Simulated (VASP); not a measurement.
Input of a VASP 6.6.1 run:

INCAR

```
SYSTEM = Be2C
  PREC = Accurate
  ENCUT = 600
  EDIFF = 1E-6
  ISMEAR = 0
  SIGMA = 0.01
  LREAL = .False.
  LASPH = .True.
  NELM = 120
  ALGO = Normal
  ISIF = 2
  LWAVE = .False.
  LCHARG = .True.
  GGA = CA
  LELF = .True.
  LVHAR = .True.
  NBANDS = 11
  GGA_COMPAT = .False.
```

File KPOINTS:

```
regular mesh
0
Gamma
  6 6 6
  0 0 0
```

The input POSCAR:

```
Be2C
1.0
    0.0000000000      2.1604856385      2.1604856385
    2.1604856385      0.0000000000      2.1604856385
    2.1604856385      2.1604856385      0.0000000000
C Be
1 2
Direct
    0.0000000000      0.0000000000      0.0000000000
    0.2500000000      0.2500000000      0.2500000000
    0.7500000000      0.7500000000      0.7500000000
```

Potentials or basis: VASP PAW LDA potentials, release 64 (C, Be).

Command:

```sh
$ cat potpaw_LDA.64/C/POTCAR potpaw_LDA.64/Be/POTCAR > POTCAR
$ mpirun -np 1 vasp_std > vasp.out
```

Question: Estimate the band gap on the k mesh.

Answer: 1.18 eV (least direct gap 4.03 eV).

Question: What does it give for the pressure?

Answer: -7.1 GPa.

Caveat: the cell stands under tension. A k mesh can miss the band edges.

Run time: the LDA single point behind this (3 atoms in its input) took 3.6 s of wall time on one MPI rank of AMD EPYC 7R43 (Zen 3). The host was shared with other jobs.
